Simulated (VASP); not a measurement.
# NaHF2 (R-3m) in VASP: a series of runs

Runs on NaHF2. Level: r2SCAN. Tasks: single point.

All numbers are computed with VASP 6.6.1; they aren't measurements. Logs are shortened: lines on timing, memory, paths and dates and some standing lists are left out, and cuts for length are marked.

**1. The cell of the first run**

The structure is trigonal, space group R-3m (No. 166). The conventional cell has a = 3.426 Å, b = 3.426 Å, c = 13.711 Å, α = 90.00°, β = 90.00°, γ = 120.00°. Na (site symmetry -3m) has 6 F at 2.29 Å and 6 H at 3.02 Å within 3.1 Å. Within 1.5 Å of H (site symmetry -3m) lie 2 F at 1.14 Å. F (site symmetry 3m) has 1 H at 1.14 Å within 1.5 Å.

**2. Single point, r2SCAN**

File POSCAR:

```
NaHF2
1.0
    1.7131991806      0.9891160081      4.5703020954
   -1.7131991806      0.9891160081      4.5703020954
    0.0000000000     -1.9782320161      4.5703020954
Na H F
1 1 2
Direct
    0.0000000000      0.0000000000      0.0000000000
    0.5000000000      0.5000000000      0.5000000000
    0.4172128799      0.4172128799      0.4172128799
    0.5827871201      0.5827871201      0.5827871201
```

File INCAR.step1:

```
  PREC = Accurate
  ENCUT = 520
  ISMEAR = 0
  SIGMA = 0.01
  LREAL = False
  LASPH = True
  NELM = 100
  NBANDS = 19
  GGA = PE
  ALGO = Normal
  EDIFF = 1E-4
  LWAVE = True
  LCHARG = False
```

File INCAR.step2:

```
  PREC = Accurate
  ENCUT = 520
  EDIFF = 1E-6
  ISMEAR = 0
  SIGMA = 0.01
  LREAL = False
  LASPH = True
  NELM = 100
  ALGO = Normal
  ISIF = 2
  LWAVE = False
  LCHARG = True
  METAGGA = R2SCAN
  LMIXTAU = True
  LELF = True
  LVHAR = True
  NBANDS = 19
  ISTART = 1
```

File KPOINTS:

```
Automatic mesh
0
Gamma
  8 8 8
```

Potentials or basis: VASP PAW PBE potentials, release 64 (Na_pv, H, F).

Launch:

```console
$ cat potpaw_PBE.64/Na_pv/POTCAR potpaw_PBE.64/H/POTCAR potpaw_PBE.64/F/POTCAR > POTCAR
$ cp INCAR.step1 INCAR
$ mpirun -np 1 vasp_std > vasp.out
$ cp INCAR.step2 INCAR
$ mpirun -np 1 vasp_std > vasp.out
```

OUTCAR:

```text
PREC = Accurate
   ENCUT = 520
   EDIFF = 1E-6
   ISMEAR = 0
   LREAL = False
   LASPH = True
   NELM = 100
   ISIF = 2
   METAGGA = R2SCAN
   ISTART = 1

 ion  position               nearest neighbor table
   1  0.000  0.000  0.000-   4 2.29   3 2.29   4 2.29   4 2.29   3 2.29   3 2.29
   2  0.500  0.500  0.500-   3 1.14   4 1.14
   3  0.417  0.417  0.417-   2 1.14   1 2.29   1 2.29   1 2.29
   4  0.583  0.583  0.583-   2 1.14   1 2.29   1 2.29   1 2.29

  LATTYP: Found a trigonal (rhomboedric) cell.
 ALAT       =     4.9800665812
 COS(alpha) =     0.7633124504

  Lattice vectors:

 A1 = (   1.7131991806,   0.9891160081,   4.5703020954)
 A2 = (  -1.7131991806,   0.9891160081,   4.5703020954)
 A3 = (   0.0000000000,  -1.9782320161,   4.5703020954)

Analysis of symmetry for initial positions (statically):
=====================================================================
 Subroutine PRICEL returns:
 Original cell was already a primitive cell.

 Routine SETGRP: Setting up the symmetry group for a
 trigonal (rhombohedral) supercell.

 Subroutine GETGRP returns: Found 12 space group operations
 (whereof 12 operations were pure point group operations)
 out of a pool of 12 trial point group operations.

The static configuration has the point symmetry D_3d.

Analysis of symmetry for dynamics (positions and initial velocities):
=====================================================================
 Subroutine PRICEL returns:
 Original cell was already a primitive cell.

 Routine SETGRP: Setting up the symmetry group for a
 trigonal (rhombohedral) supercell.

 Subroutine GETGRP returns: Found 12 space group operations
 (whereof 12 operations were pure point group operations)
 out of a pool of 12 trial point group operations.

The dynamic configuration has the point symmetry D_3d.

 Subroutine INISYM returns: Found 12 space group operations
 (whereof 12 operations are pure point group operations),
 and found     1 'primitive' translations

----------------------------------------------------------------------------------------

                                     Primitive cell

  volume of cell :      46.4677

  direct lattice vectors                    reciprocal lattice vectors
     1.713199181  0.989116008  4.570302095     0.291851646  0.168500626  0.072934639
    -1.713199181  0.989116008  4.570302095    -0.291851646  0.168500626  0.072934639
     0.000000000 -1.978232016  4.570302095     0.000000000 -0.337001252  0.072934639

  length of vectors
     4.980066581  4.980066581  4.980066581     0.344803285  0.344803285  0.344803285

  position of ions in fractional coordinates (direct lattice)
     0.000000000  0.000000000  0.000000000
     0.500000000  0.500000000  0.500000000
     0.417212880  0.417212880  0.417212880
     0.582787120  0.582787120  0.582787120

  ion indices of the primitive-cell ions
   primitive index   ion index
                 1           1
                 2           2
                 3           3
                 4           4

----------------------------------------------------------------------------------------

 KPOINTS: Automatic mesh

Automatic generation of k-mesh.
 Grid dimensions read from file:
 generate k-points for:    8    8    8

 Generating k-lattice:

  Cartesian coordinates                     Fractional coordinates (reciprocal lattice)
     0.036481456  0.021062578  0.009116830     0.125000000  0.000000000  0.000000000
    -0.036481456  0.021062578  0.009116830     0.000000000  0.125000000  0.000000000
     0.000000000 -0.042125157  0.009116830     0.000000000  0.000000000  0.125000000

  Length of vectors
     0.043100411  0.043100411  0.043100411

  Shift w.r.t. Gamma in fractional coordinates (k-lattice)
     0.000000000  0.000000000  0.000000000

 Subroutine IBZKPT returns following result:
 ===========================================

 Found     65 irreducible k-points:

 Following reciprocal coordinates:
            Coordinates               Weight
  0.000000  0.000000  0.000000      1.000000
  0.125000  0.000000  0.000000      6.000000
  0.250000  0.000000  0.000000      6.000000
  0.375000 -0.000000  0.000000      6.000000
  0.500000  0.000000  0.000000      3.000000
  0.125000  0.125000  0.000000      6.000000
[... 16 lines left out ...]
  0.250000  0.125000  0.125000      6.000000
  0.375000  0.125000  0.125000      6.000000
 [... further k-points ...]
   k-points           NKPTS =     65   k-points in BZ     NKDIM =     65   number of bands    NBANDS=     19
   number of dos      NEDOS =    301   number of ions     NIONS =      4
   total plane-waves  NPLWV =  64000
   dimension x,y,z NGX =    40 NGY =   40 NGZ =   40
   dimension x,y,z NGXF=    80 NGYF=   80 NGZF=   80
   ions per type =               1   1   2
   NGX,Y,Z   is equivalent  to a cutoff of  13.35, 13.35, 13.35 a.u.
   NGXF,Y,Z  is equivalent  to a cutoff of  26.71, 26.71, 26.71 a.u.
 SYSTEM =  unknown system
   PREC   = accura    normal or accurate (medium, high low for compatibility)
   ISTART =      1    job   : 0-new  1-cont  2-samecut
   ICHARG =      0    charge: 1-file 2-atom 10-const
   ISPIN  =      1    spin polarized calculation?
   LNONCOLLINEAR =      F non collinear calculations
   LSORBIT =      F    spin-orbit coupling
   LASPH  =      T    aspherical Exc in radial PAW
   ENCUT  =  520.0 eV  38.22 Ry    6.18 a.u.   9.26  9.26  9.26*2*pi/ulx,y,z
   NELM   =    100;   NELMIN=  2; NELMDL=  0     # of ELM steps
   EDIFF  = 0.1E-05   stopping-criterion for ELM
   LREAL  =      F    real-space projection
   EDIFFG = 0.1E-04   stopping-criterion for IOM
   NSW    =      0    number of steps for IOM
   IBRION =     -1    ionic relax: 0-MD 1-quasi-New 2-CG
   NFREE  =      0    steps in history (QN), initial steepest desc. (CG)
   ISIF   =      2    stress and relaxation
   ISYM   =      2    0-nonsym 1-usesym 2-fastsym
   POTIM  = 0.5000    time-step for ionic-motion
   TEBEG  =    0.0;   TEEND  =   0.0 temperature during run
   PSTRESS=    0.0 pullay stress
   NELECT =      22.0000    total number of electrons
   NUPDOWN=      -1.0000    fix difference up-down
   EMIN   =  10.00;   EMAX   =-10.00  energy-range for DOS
   EFERMI =   0.00;   METHOD = LEGACY
   ISMEAR =     0;   SIGMA  =   0.01  broadening in eV -4-tet -1-fermi 0-gaus
   EFERMI_NEDOS =   21; number of points for ismear=-14 and -15
   IALGO  =     38    algorithm
   IMIX   =      4    mixing-type and parameters
     AMIX     =   0.40;   BMIX     =  1.00
     AMIX_MAG =   1.60;   BMIX_MAG =  1.00
  volume/ion in A,a.u.               =      11.62        78.39
  Fermi-wavevector in a.u.,A,eV,Ry     =   1.275945  2.411187 22.150772  1.628036
  Thomas-Fermi vector in A             =   2.408629
   LORBIT       =      0    0 simple, 1 ext, 2 COOP (PROOUT), +10 PAW based schemes
   METAGGA = R2SCAN    functional components
   LHFCALC =     F    Hartree Fock is set to
   AEXX    =    0.0000 exact exchange contribution
   IVDW    =     0    specifies the selected vdW correction
   LEPSILON=     F    determine dielectric tensor
   LRPA    =     F    only Hartree local field effects (RPA)
 non-spin polarized calculation
 Gauss-broadening in eV      SIGMA  =   0.01
  energy-cutoff  :      520.00
  volume of cell :       46.47
 maximum number of plane-waves:      1276
 NGX is ok and might be reduce to    40

 number of electron      22.0000005 magnetization

 Free energy of the ion-electron system (eV)
  ---------------------------------------------------
  ext. energy  EPLUGINS =         0.00000000
  ---------------------------------------------------
  free energy    TOTEN  =       -22.78057210 eV

  energy without entropy =      -22.78057210  energy(sigma->0) =      -22.78057210

 E-fermi :  -4.2963     XC(G=0):  -8.7246

 val. band max:       -4.4330864989   @ k =   0.5000   0.5000   0.5000
 cond. band min:       3.3831122447   @ k =   0.0000   0.0000   0.0000
 fundamental gap:      7.8161987437
 Fermi energy:        -4.2962827068

 k-point     1 :       0.0000    0.0000    0.0000
  band No.  band energies     occupation
      1     -26.1357      2.00000
      2     -24.9494      2.00000
      3     -23.2831      2.00000
      4     -23.2831      2.00000
      5     -23.1456      2.00000
      6      -9.5031      2.00000
[... 11 lines left out ...]
     18      18.5543      0.00000
     19      18.5543      0.00000

 k-point     2 :       0.1250    0.0000    0.0000
  band No.  band energies     occupation
      1     -26.1340      2.00000
      2     -24.9291      2.00000
      3     -23.2859      2.00000
      4     -23.2764      2.00000
      5     -23.1679      2.00000
      6      -9.4511      2.00000
[... 11 lines left out ...]
     18      17.2848      0.00000
     19      18.1690      0.00000

 k-point     3 :       0.2500    0.0000    0.0000
  band No.  band energies     occupation
      1     -26.1298      2.00000
      2     -24.8769      2.00000
      3     -23.2926      2.00000
      4     -23.2673      2.00000
      5     -23.2167      2.00000
      6      -9.3228      2.00000
[... 11 lines left out ...]
     18      16.2033      0.00000
     19      17.6544      0.00000

 k-point     4 :       0.3750   -0.0000    0.0000
  band No.  band energies     occupation
      1     -26.1254      2.00000
      2     -24.8210      2.00000
      3     -23.3027      2.00000
      4     -23.2993      2.00000
      5     -23.2247      2.00000
      6      -9.1895      2.00000
[... 11 lines left out ...]
     18      16.3418      0.00000
     19      17.3820      0.00000

 k-point     5 :       0.5000    0.0000    0.0000
  band No.  band energies     occupation
      1     -26.1237      2.00000
      2     -24.7965      2.00000
      3     -23.3277      2.00000
      4     -23.3021      2.00000
      5     -23.2190      2.00000
      6      -9.1325      2.00000
[... 11 lines left out ...]
     18      16.3684      0.00000
     19      17.3156      0.00000

 k-point     6 :       0.1250    0.1250    0.0000
  band No.  band energies     occupation
      1     -26.1298      2.00000
      2     -24.9342      2.00000
      3     -23.2860      2.00000
      4     -23.2768      2.00000
      5     -23.1684      2.00000
      6      -9.4269      2.00000
[... 11 lines left out ...]
     18      16.8925      0.00000
     19      18.6277      0.00000

 k-point     7 :       0.2500    0.1250    0.0000
  band No.  band energies     occupation
      1     -26.1197      2.00000
      2     -24.9104      2.00000
      3     -23.2941      2.00000
      4     -23.2643      2.00000
      5     -23.2006      2.00000
      6      -9.3208      2.00000
[... 11 lines left out ...]
     18      16.3161      0.00000
     19      17.3672      0.00000

 k-point     8 :       0.3750    0.1250    0.0000
  band No.  band energies     occupation
      1     -26.1095      2.00000
      2     -24.8698      2.00000
      3     -23.3091      2.00000
      4     -23.2477      2.00000
      5     -23.2420      2.00000
      6      -9.1911      2.00000
[... 256 lines left out ...]
 k-point    20 :      -0.3750    0.3750    0.0000
  band No.  band energies     occupation
      1     -26.0266      2.00000
      2     -24.9706      2.00000
      3     -23.3237      2.00000
      4     -23.2785      2.00000
      5     -23.1653      2.00000
      6      -9.0311      2.00000
[... 11 lines left out ...]
     18      17.2251      0.00000
     19      17.3514      0.00000

 k-point    21 :       0.5000    0.5000    0.0000
  band No.  band energies     occupation
      1     -25.9891      2.00000
      2     -25.0479      2.00000
      3     -23.3278      2.00000
      4     -23.3024      2.00000
      5     -23.1031      2.00000
      6      -9.0149      2.00000
[... 11 lines left out ...]
     18      17.4892      0.00000
     19      17.5034      0.00000

 k-point    22 :       0.1250    0.1250    0.1250
  band No.  band energies     occupation
      1     -26.1295      2.00000
      2     -24.9499      2.00000
      3     -23.2831      2.00000
      4     -23.2831      2.00000
      5     -23.1574      2.00000
      6      -9.4255      2.00000
[... 11 lines left out ...]
     18      18.3967      0.00000
     19      18.3967      0.00000

 k-point    23 :       0.2500    0.1250    0.1250
  band No.  band energies     occupation
      1     -26.1229      2.00000
      2     -24.9350      2.00000
      3     -23.2859      2.00000
      4     -23.2740      2.00000
      5     -23.1847      2.00000
      6      -9.3356      2.00000
[... 11 lines left out ...]
     18      17.6713      0.00000
     19      17.7903      0.00000

 k-point    24 :       0.3750    0.1250    0.1250
  band No.  band energies     occupation
      1     -26.1134      2.00000
      2     -24.8953      2.00000
      3     -23.2926      2.00000
      4     -23.2513      2.00000
      5     -23.2395      2.00000
      6      -9.2057      2.00000
[... 11 lines left out ...]
     18      16.2462      0.00000
     19      17.4282      0.00000

 [... further k-points ...]

------------------------ aborting loop because EDIFF is reached ----------------------------------------

  FORCE on cell =-STRESS in cart. coord.  units (eV):
  Direction    XX          YY          ZZ          XY          YZ          ZX
  --------------------------------------------------------------------------------------
  -------------------------------------------------------------------------------------
  Total       -0.1801701     -0.1801701      0.1097953      0.0000000      0.0000000      0.0000000
  in kB       -6.2121522     -6.2121522      3.7856716      0.0000000      0.0000000      0.0000000
  external PRESSURE =      -2.8795443 kB  Pullay stress =       0.0000000 kB

 VOLUME and BASIS-vectors are now :
 -----------------------------------------------------------------------------
  energy-cutoff  :      520.00
  volume of cell :       46.47
      direct lattice vectors                 reciprocal lattice vectors
     1.713199181  0.989116008  4.570302095     0.291851646  0.168500626  0.072934639
    -1.713199181  0.989116008  4.570302095    -0.291851646  0.168500626  0.072934639
     0.000000000 -1.978232016  4.570302095     0.000000000 -0.337001252  0.072934639

 POSITION                                       TOTAL-FORCE (eV/Angst)
 -----------------------------------------------------------------------------------
      0.00000      0.00000      0.00000        -0.000000      0.000000      0.000000
      0.00000      0.00000      6.85545         0.000000      0.000000      0.000000
      0.00000      0.00000      5.72037        -0.000000     -0.000000     -0.106359
      0.00000      0.00000      7.99054        -0.000000      0.000000      0.106359
 -----------------------------------------------------------------------------------
    total drift:                               -0.000000     -0.000000      0.000000

  FREE ENERGIE OF THE ION-ELECTRON SYSTEM (eV)
  ---------------------------------------------------
  free  energy   TOTEN  =       -22.7805720972 eV

  energy  without entropy=      -22.7805720972  energy(sigma->0) =      -22.78057210
```

Wall time 5.3 min (1 thread of Intel Xeon 8481C, shared host); peak memory 0.28 GiB.

What came out:

- Free energy: -22.7806 eV
- Pressure: -0.3 GPa
- Largest force: 0.106 eV/Å
- Band gap on the k mesh: 7.82 eV (least direct gap 7.91 eV)

Forces on the atoms (eV/Å):
```
Na   0.000  0.000  0.000
H    0.000  0.000  0.000
F    0.000  0.000 -0.106
F    0.000  0.000  0.106
```

Caveat: the PAW data sets were made with another functional, which shifts forces and pressure a little. A k mesh can miss the band edges.

[end of part 1 of 2]
